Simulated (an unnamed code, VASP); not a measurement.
# One calculation of Se, two programs

```
CELL_PARAMETERS angstrom
-1.67237 1.67237 1.67237
1.67237 -1.67237 1.67237
1.67237 1.67237 -1.67237
ATOMIC_POSITIONS crystal
Se 0.00000 0.00000 0.00000
```

Alike in both runs: task single point; functional PBE; k mesh 18 × 18 × 18; occupations gaussian, width 0.05 eV; no spin polarisation.

|  | VASP | unnamed code |
| --- | --- | --- |
| version | VASP 6.6.1 | unnamed code |
| potentials or method | VASP PAW PBE potentials, release 64 (Se) | scalar-relativistic, plane waves, PAW |
| plane-wave cutoff (eV) | 520 | 420 |
| valence electrons in the cell | 6 | 16 |

|  | VASP | unnamed code | unnamed code less VASP |
| --- | --- | --- | --- |
| gap on the k mesh at the Fermi level (eV) | none | none | - |
| pressure (GPa) | 7.3 | 7.3 | -0.02 |

A gap of «none» marks a metal or a gap that the smearing closes. The functional is the same, so the differences come from potentials, cutoffs and numerics. VASP's potentials hold 6 valence electrons a cell and the unnamed code's 16, so a difference there can come from the potentials and not from the codes.

Cost of the runs:

- unnamed code: 2.3 s of wall time on 1 thread of an Arm Neoverse V1, started by `dft run input.yaml --threads 1 --pin off --max-ram 2560MiB --backend cpu --events-out ev --progress --plain --runs-dir out`.

Each time is that of a single run on a shared host, so it is rough. A time includes anything else that the run computed. The unnamed code was a development build.
